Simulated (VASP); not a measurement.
## GdN: single point with PBEsol+U

Crystal: GdN.

```xyz
2
Lattice="0.0000 2.4995 2.4995 2.4995 0.0000 2.4995 2.4995 2.4995 0.0000" Properties=species:S:1:pos:R:3 pbc="T T T"
Gd    2.4995    2.4995    2.4995
N     0.0000    0.0000    0.0000
```

```yaml
Program: VASP 6.6.1
Task: single point
Functional: PBEsol
Potentials_or_basis: VASP PAW PBE potentials, release 64 (Gd, N)
Cutoff: 600 eV
k_mesh: 7 × 7 × 7
Occupations: gaussian, width 0.05 eV
Spin: collinear spin
Starting_moments: "[3.27, -0.07] μB"
Hubbard_terms: Gd f U = 7.0 eV, J = 0.9 eV
```

The pressure is -4.3 GPa. The band gap on the k mesh is zero (filled and empty bands overlap). The net moment is 7.00 μB per cell. The site moments are Gd +6.88; N -0.12 μB. The valence electrons inside the program's atomic spheres are Gd 15.19; N 3.60.

Levels at points of the mesh, in eV from the Fermi level:
Spin up:
| k point | band 11 | band 12 | band 13 | band 14 | band 15 | band 16 | band 17 | band 18 | band 19 | band 20 |
| --- | --- | --- | --- | --- | --- | --- | --- | --- | --- | --- |
| (0.00, 0.00, 0.00) | -5.88 | -5.88 | 0.36 | 0.36 | 0.36 | 2.72 | 2.72 | 2.72 | 3.41 | 4.83 |
Spin down:
```tsv
k point	band 5	band 6	band 7	band 8	band 9	band 10	band 11	band 12
(0.00, 0.00, 0.00)	-12.67	-0.21	-0.21	-0.21	3.52	3.52	3.52	3.89
```

Eigenvalues of the final occupation matrices:
| site | spin | trace | eigenvalues |
| --- | --- | --- | --- |
| site 1 f | 1 | 6.94 | 0.99 0.99 0.99 0.99 0.99 0.99 0.99 |
| site 1 f | 2 | 0.04 | 0.00 0.00 0.00 0.00 0.01 0.01 0.01 |

Wall time 68 s on 1 thread of Intel Xeon 8481C, with other jobs on the host, peak memory 0.2 GiB.

Caveat: the cell stands under tension; the PAW data sets were made with another functional, which shifts forces and pressure a little; spin-orbit coupling is left out, which moves the levels of the heavy elements; a cell with one magnetic atom can't hold antiferromagnetic order, which such compounds often take.
